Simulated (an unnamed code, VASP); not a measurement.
## One calculation of Ta2N, two programs

```xyz
3
Lattice="3.0769 0.0000 0.0000 -1.5385 2.6647 0.0000 0.0000 0.0000 4.8306" Properties=species:S:1:pos:R:3 pbc="T T T"
Ta    1.5385    0.8882    3.6034
Ta    0.0000    1.7765    1.2271
N     0.0000    0.0000    0.0000
```

Alike in both runs: functional PBEsol; k mesh 15 × 15 × 10; occupations fermi-dirac, width 0.15 eV; no spin polarisation.

The unnamed code relaxed the structure, and its values are those at the end. VASP's run is a single point on that final structure, the one shown.

|  | VASP | unnamed code |
| --- | --- | --- |
| version | VASP 6.6.1 | unnamed code |
| potentials or method | VASP PAW PBE potentials, release 64 (Ta_pv, N) | scalar-relativistic, plane waves, PAW |
| plane-wave cutoff (eV) | 520 | 420 |
| valence electrons in the cell | 27 | 31 |

The unnamed code gave:

* gap on the k mesh at the Fermi level (eV): none
* pressure (GPa): 0.0
* rms of the force components (eV/Å): 0.000

Q: Estimate VASP's values.

A: gap on the k mesh at the Fermi level (eV): none; pressure (GPa): 0.6; rms of the force components (eV/Å): 0.025.

VASP's potentials were made for PBE, not for PBEsol, and the unnamed code warns of the same on its side. A gap of «none» marks a metal or a gap that the smearing closes. VASP's potentials hold 27 valence electrons a cell and the unnamed code's 31, so a difference there can come from the potentials and not from the codes.

Neither program's run includes spin-orbit coupling.

Cost of the runs:

- unnamed code: 11 s of wall time on 4 threads of an Arm Neoverse V2, started by `dft run input.yaml --threads 4 --pin off --max-ram 10240MiB --backend cpu --events-out ev --progress --plain --runs-dir out`.

Each time is that of a single run on a host shared with other jobs, which can slow it. The unnamed code's time covers its whole relaxation, of 5 steps. The unnamed code was a development build.
